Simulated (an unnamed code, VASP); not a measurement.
**Two plane-wave programs on MgO**

```
CELL_PARAMETERS angstrom
2.92306 0.00000 0.00000
-1.46153 2.53144 0.00000
0.00000 0.00000 5.09210
ATOMIC_POSITIONS crystal
Mg 0.00000 0.00000 0.00000
Mg 0.00000 0.00000 0.50000
O 0.33333 0.66667 0.25000
O 0.66667 0.33333 0.75000
```

Alike in both runs: task single point; functional r2SCAN; k mesh 9 × 9 × 4; no spin polarisation.

|  | VASP | unnamed code |
| --- | --- | --- |
| version | VASP 6.6.1 | unnamed code |
| potentials or method | VASP PAW PBE potentials, release 64 (Mg_sv, O) | plane waves, PAW |
| plane-wave cutoff (eV) | 920 | 500 |
| occupations | gaussian, width 0.01 eV | fixed |
| valence electrons in the cell | 32 | 32 |

```tsv
	VASP	unnamed code	unnamed code less VASP
gap on the k mesh at the Fermi level (eV)	5.36	5.34	-0.016
pressure (GPa)	0.4	0.0	-0.38
traceless stress, the component that is largest in VASP (GPa)	0.17	0.00	-0.174
```

VASP's potentials were made for PBE, not for r2SCAN.

Run times:

|  | VASP | unnamed code |
| --- | --- | --- |
| wall time | not given | 1.2 s |
| run on | 1 core | 2 threads |
| processor | AMD EPYC 7571 | Intel Xeon Platinum 8488C (Sapphire Rapids) |
| launch command | `mpirun -np 1 vasp_std > vasp.out` | `dft run input.yaml --threads 2 --pin off --max-ram 2764MiB --backend cpu --events-out ev --progress --plain --runs-dir out` |

Each run was timed once on a host shared with other jobs, which can slow it. A time includes anything else that the run computed. The unnamed code was a development build.
